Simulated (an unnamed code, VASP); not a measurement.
# Two plane-wave programs on CaNbSF

POSCAR

```
CaNbSF
1.0
    2.6340361700      2.6340361700      0.0000000000
    2.6340361700     -2.6340361700      0.0000000000
    0.0000000000      0.0000000000    -13.3569200700
Nb S F Ca
2 2 2 2
Direct
    0.2500000000      0.2500000000      0.0000000000
    0.7500000000      0.7500000000      0.0000000000
    0.2500000000      0.7500000000      0.9051000000
    0.7500000000      0.2500000000      0.0949000000
    0.2500000000      0.2500000000      0.5000000000
    0.7500000000      0.7500000000      0.5000000000
    0.2500000000      0.7500000000      0.5994000000
    0.7500000000      0.2500000000      0.4006000000
```

The input INCAR.step1:

```
PREC = Accurate
ENCUT = 520
ISMEAR = -1
SIGMA = 0.1
LREAL = False
LASPH = True
NELM = 100
NBANDS = 46
GGA = PE
ALGO = Normal
EDIFF = 1E-4
LWAVE = True
LCHARG = False
```

File INCAR.step2:

```
PREC = Accurate
ENCUT = 520
EDIFF = 1E-6
ISMEAR = -1
SIGMA = 0.1
LREAL = False
LASPH = True
NELM = 100
ALGO = Normal
ISIF = 2
LWAVE = False
LCHARG = False
METAGGA = R2SCAN
LMIXTAU = True
NBANDS = 46
ISTART = 1
```

KPOINTS

```
Automatic mesh
0
Gamma
  9 9 3
```

Input for the unnamed code:

```yaml
crystal:
  lattice:
    - [2.63403617, 2.63403617, 0.0]
    - [2.63403617, -2.63403617, 0.0]
    - [0.0, 0.0, -13.35692007]
  atoms:
    - { symbol: Nb, position: [0.25, 0.25, 0.0] }
    - { symbol: Nb, position: [0.75, 0.75, 0.0] }
    - { symbol: S, position: [0.25, 0.75, 0.9051] }
    - { symbol: S, position: [0.75, 0.25, 0.0949] }
    - { symbol: F, position: [0.25, 0.25, 0.5] }
    - { symbol: F, position: [0.75, 0.75, 0.5] }
    - { symbol: Ca, position: [0.25, 0.75, 0.5994] }
    - { symbol: Ca, position: [0.75, 0.25, 0.4006] }
  symmetry: { tolerance: 0.0003 }
kpoints:
  mp_grid: { grid: [9, 9, 3], shift: [0, 0, 0] }
  band_path:
    path:
      - [0.0, 0.0, 0.0]
      - [0.0, -0.5, 0.0]
      - [0.5, -0.5, 0.0]
      - [0.0, 0.0, 0.0]
      - [0.0, 0.0, -0.5]
      - [0.0, -0.5, -0.5]
      - [0.5, -0.5, -0.5]
      - [0.0, 0.0, -0.5]
      - [0.0, -0.5, 0.0]
      - [0.0, -0.5, -0.5]
      - [0.5, -0.5, 0.0]
    npoints: 6
magnetization:
  spin_polarized: false
scf:
  occupations: { method: fermi_dirac }
  lower_state_search: "off"
  max_iter: 200
hamiltonian:
  pseudopotentials: { kind: paw }
  xc: r2scan
basis:
  ecutwfc: 500
  fft_grid_basis: typed
output:
  forces: true
  stress: true
  eigenvalues: true
  bader: true
  populations: true
  elf: true
  write_potential: true
  volumetric_format: npy
  dos:
    e_range: [-12, 8]
    de: 0.05
    projected: { site_lists: { Ca: [Ca], F: [F], Nb: [Nb], S: [S] } }
checkpoint:
  read: saved_state
```

Alike in both runs: task single point; functional r2SCAN; k mesh 9 × 9 × 3; no spin polarisation.

|  | VASP | unnamed code |
| --- | --- | --- |
| version | VASP 6.6.1 | unnamed code |
| potentials or method | VASP PAW PBE potentials, release 64 (Nb_sv, S, F, Ca_sv) | PAW plane waves |
| plane-wave cutoff (eV) | 520 | 500 |
| occupations | fermi-dirac, width 0.1 eV | fermi-dirac |
| valence electrons in the cell | 72 | 72 |

|  | VASP | unnamed code | unnamed code less VASP |
| --- | --- | --- | --- |
| pressure (GPa) | 21.3 | 21.3 | -0.01 |
| traceless stress, the component that is largest in VASP (GPa) | -5.05 | -5.11 | -0.065 |
| rms of the force components (eV/Å) | 2.243 | 2.257 | +0.0141 |

VASP's potentials were made for PBE, not for r2SCAN. Atom by atom the forces differ by 0.042 eV/Å (rms over components).
